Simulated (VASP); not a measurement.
A run of VASP 6.6.1:

Contents of INCAR:

```
PREC     = Accurate       # precision mode
ENCUT    = 400            # plane-wave cutoff, eV
EDIFF    = 1E-6           # SCF threshold, eV
ISMEAR   = 0              # smearing method
SIGMA    = 0.1            # smearing width, eV
LREAL    = False          # projectors in reciprocal space
LASPH    = True           # aspherical terms in the spheres
NELM     = 120            # most SCF steps
ALGO     = Normal         # electronic algorithm
ISIF     = 2              # what is computed and relaxed
LWAVE    = False          # write WAVECAR
LCHARG   = False          # write CHGCAR
LDIPOL   = True         
IDIPOL   = 3            
DIPOL    = 0.5 0.5 0.500
GGA      = PE             # functional
IVDW     = 12             # dispersion correction
NBANDS   = 20             # bands
GGA_COMPAT= False        
NELMDL   = -8
```

KPOINTS

```
Automatic mesh
0
Gamma
  6 6 1
```

POSCAR

```
SnTeSe
1.0
    3.6790427128      0.0000000000      0.0000000000
   -1.8395213564      3.1861444509      0.0000000000
    0.0000000000      0.0000000000     32.0000000000
Sn Se Te
1 1 1
Direct
    0.0000000000      0.0000000000      0.5076796408
    0.3333333333      0.6666666667      0.5602799932
    0.3333333333      0.6666666667      0.4320403659
```

Potentials or basis: VASP PAW PBE potentials, release 64 (Sn_d, Se, Te).

Launch:

```sh
$ cat potpaw_PBE.64/Sn_d/POTCAR potpaw_PBE.64/Se/POTCAR potpaw_PBE.64/Te/POTCAR > POTCAR
$ mpirun -np 1 vasp_std > vasp.out
```

Hardware: 1 thread of AMD EPYC 7R13 Processor (Zen 3) (shared host).

Problem. How long does it take, and how much memory?

Solution. It took 54 s on 1 thread of AMD EPYC 7R13 Processor (Zen 3) (shared host), peak memory 0.31 GiB. Counts: scf iterations 26, k points 7.
